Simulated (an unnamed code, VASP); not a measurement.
**One calculation of Nb2H3, two programs**

```
CELL_PARAMETERS angstrom
5.86568 0.00000 0.00000
0.00000 5.86568 0.00000
0.00000 0.00000 3.16260
ATOMIC_POSITIONS crystal
Nb 0.22699 0.22699 0.00000
Nb 0.77301 0.77301 0.00000
Nb 0.77301 0.22699 0.00000
Nb 0.22699 0.77301 0.00000
H 0.33548 0.33548 0.50000
H 0.66452 0.66452 0.50000
H 0.66452 0.33548 0.50000
H 0.33548 0.66452 0.50000
H 0.00000 0.50000 0.00000
H 0.50000 0.00000 0.00000
```

Alike in both runs: functional PBE; k mesh 4 × 4 × 6; occupations gaussian, width 0.1 eV; no spin polarisation.

The unnamed code relaxed the structure, and its values are those at the end. VASP's run is a single point on that final structure, the one shown.

|  | VASP | unnamed code |
| --- | --- | --- |
| version | VASP 6.6.1 | unnamed code |
| potentials or method | VASP PAW PBE potentials, release 64 (Nb_sv, H) | scalar-relativistic, plane waves, PAW |
| plane-wave cutoff (eV) | 520 | 420 |
| valence electrons in the cell | 58 | 58 |

The unnamed code gave:

- gap on the k mesh at the Fermi level (eV): none
- pressure (GPa): 0.0
- rms of the force components (eV/Å): 0.002

Question: Which values does VASP return?

Answer: gap on the k mesh at the Fermi level (eV): none; pressure (GPa): -0.3; rms of the force components (eV/Å): 0.005.

A gap of «none» marks a metal or a gap that the smearing closes. The functional is the same, so the differences come from potentials, cutoffs and numerics.

Run times:

|  | unnamed code | VASP |
| --- | --- | --- |
| wall time | 24 s | not given |
| run on | 1 thread | 1 core |
| processor | Arm Neoverse V1 | virtual AMD Turin |
| launch command | `dft run input.yaml --threads 1 --pin off --max-ram 2560MiB --backend cpu --events-out ev --progress --plain --runs-dir out` | `mpirun -np 1 vasp_std > vasp.out` |

Each time is that of a single run on a host shared with other jobs, which can slow it. The unnamed code's time covers its whole relaxation, of 4 steps. The unnamed code was a development build.
